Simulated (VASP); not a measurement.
Ga: single point with r2SCAN

Crystal: Ga.

```xyz
2
Lattice="0.0000 2.8885 2.8885 2.8885 0.0000 2.8885 2.8885 2.8885 0.0000" Properties=species:S:1:pos:R:3 pbc="T T T"
Ga    0.7221    0.7221    0.7221
Ga    5.0549    5.0549    5.0549
```

This isn't the form of Ga at room conditions, which is orthorhombic.

```
Program                : VASP 6.6.1
Task                   : single point
Functional             : r2SCAN
Potentials or basis    : VASP PAW PBE potentials, release 64 (Ga_d)
Cutoff                 : 520 eV
k mesh                 : 9 × 9 × 9
Occupations            : fermi-dirac, width 0.1 eV
Spin                   : non-collinear spin, zero start, spin-orbit coupling
Starting moments       : [[0.0, 0.0, 0.0], [0.0, 0.0, 0.0]] μB
Dipole correction      : no
Further INCAR settings : ALGO = Normal; EDIFF = 1e-06; NBANDS = 38
```

| Quantity | Value |
| --- | --- |
| Pressure | 0.0 GPa |
| Net moment | 0.00 μB per cell |
| Valence electrons inside the program's atomic spheres | Ga 11.62 |

Moments on the atoms (μB; x, y, z):
```
Ga  0.00 0.00 0.00
Ga  0.00 0.00 0.00
```

Wall time 8.9 min on 1 thread of Intel(R) Xeon(R) Platinum 8488C (Sapphire Rapids) (shared host), peak memory 0.37 GiB.

Caveat: the PAW data sets were made with another functional, which shifts forces and pressure a little.
